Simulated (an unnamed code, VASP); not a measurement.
# Ge: VASP beside the unnamed code

File INCAR:

```
ALGO = Normal ; DIPOL = 0.5 0.5 0.377
EDIFF = 1E-7 ; ENCUT = 520
GGA = PE ; IDIPOL = 3
ISIF = 2 ; ISMEAR = 0
IVDW = 12 ; LASPH = T
LCHARG = F ; LDIPOL = T
LREAL = F ; LWAVE = F
NBANDS = 36 ; NELM = 80
PREC = Accurate ; SIGMA = 0.1
```

The input KPOINTS:

```
k-points
0
Gamma
  9 9 1
```

The input POSCAR:

```
Ge
1.0
    4.0226895311      0.0000000000      0.0000000000
   -2.0113447656      3.4837513255      0.0000000000
    0.0000000000      0.0000000000     18.8685220517
Ge
4
Direct
    0.3333333333      0.6666666667      0.2747571332
    0.6666666667      0.3333333333      0.2384924472
    0.2222222222      1.6666666667      0.5150653573
    0.5555555556      1.3333333333      0.4788006714
```

Input for the unnamed code:

```yaml
crystal:
  lattice:
    - [4.0226895311, 0.0, 0.0]
    - [-2.0113447656, 3.4837513255, 0.0]
    - [0.0, 0.0, 18.8685220517]
  atoms:
    - { symbol: Ge, position: [0.3333333333, 0.6666666667, 0.2747571332] }
    - { symbol: Ge, position: [0.6666666667, 0.3333333333, 0.2384924472] }
    - { symbol: Ge, position: [0.2222222222, 1.6666666667, 0.5150653573] }
    - { symbol: Ge, position: [0.5555555556, 1.3333333333, 0.4788006714] }
basis:
  ecutwfc: 420
kpoints:
  mp_grid: { grid: [9, 9, 1] }
hamiltonian:
  xc: pbe
  pseudopotentials: { kind: paw, paw: { folder: soft_1 } }
  dispersion: d3bj
scf:
  occupations: { method: gaussian, width: 0.1 }
output:
  forces: true
  eigenvalues: true
efield:
  axis: 3
  dipole_correction: true
  ramp_width: 0.04
```

Alike in both runs: task single point; functional PBE; dispersion D3(BJ); k mesh 9 × 9 × 1; occupations gaussian, width 0.1 eV; no spin polarisation.

|  | VASP | unnamed code |
| --- | --- | --- |
| version | VASP 6.6.1 | unnamed code |
| potentials or method | VASP PAW PBE potentials, release 64 (Ge_d) | scalar-relativistic, plane waves, PAW |
| plane-wave cutoff (eV) | 520 | 420 |
| valence electrons in the cell | 56 | 56 |

```tsv
	VASP	unnamed code	unnamed code less VASP
gap on the k mesh at the Fermi level (eV)	0.54	0.54	0.000
least direct gap on the mesh (eV)	0.61	0.61	0.000
rms of the force components (eV/Å)	0.048	0.048	+0.0002
```

Atom by atom the forces differ by 0.001 eV/Å (rms over components).

How long it took:

- unnamed code: 38 s of wall time on 1 thread of an Arm Neoverse V1, started by `dft run input.yaml --threads 1 --pin off --max-ram 3072MiB --backend cpu --events-out ev --progress --plain --runs-dir out`.

Each run was timed once on a host shared with other jobs, which can slow it. A run may also have computed things that aren't shown. The unnamed code was a development build.
